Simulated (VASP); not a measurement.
Runs of VASP 6.6.1 on MgO2. The structure is that of space group R-3m (No. 166), or close to it. The cells are those of the table. 

```csv
cell,gap on the mesh (eV),pressure (GPa),largest force (eV/Å)
"a = 3.981 Å, angles 49.1°, 3 atoms",(a),-9.6,0.30
"a = 4.014 Å, angles 47.9°, 3 atoms",2.66,-9.8,0.25
"a = 3.989 Å, angles 46.7°, 3 atoms",(b),-4.3,0.60
"a = 4.074 Å, angles 47.9°, 3 atoms",2.42,-13.9,0.43
"a = 4.023 Å, angles 45.5°, 3 atoms",2.21,-3.6,1.10
```

Alike in all rows: task single point; level r2SCAN; potentials or basis VASP PAW PBE potentials, release 64 (Mg_sv, O); no spin polarisation; k mesh 12 × 12 × 12; cutoff (eV) 920; smearing gaussian 0.05 eV.

Task: Estimate the missing entries.

Result: (a) 2.99; (b) 2.57.

Caveats: the PAW data sets were made with another functional, which shifts forces and pressure a little; the stress differs along the axes, from -12 to -5 GPa (at least some runs); the cell stands under tension (at least some runs); the stress differs along the axes, from -12 to -0 GPa (at least some runs); the stress differs along the axes, from -18 to -12 GPa (at least some runs); the stress differs along the axes, from -19 to 4 GPa (at least some runs).

A k mesh can miss the band edges.

Cost: 5 timed runs behind this (r2SCAN single point; inputs of 3 atoms) needed 7.9 to 13 min of wall time each (median 11 min), on one MPI rank of AMD EPYC 9R45 (Zen 5) or Intel Xeon 6975P-C (Granite Rapids). Launch command: `mpirun -np 1 vasp_std > vasp.out`. The hosts were shared with other jobs, which can slow a run.
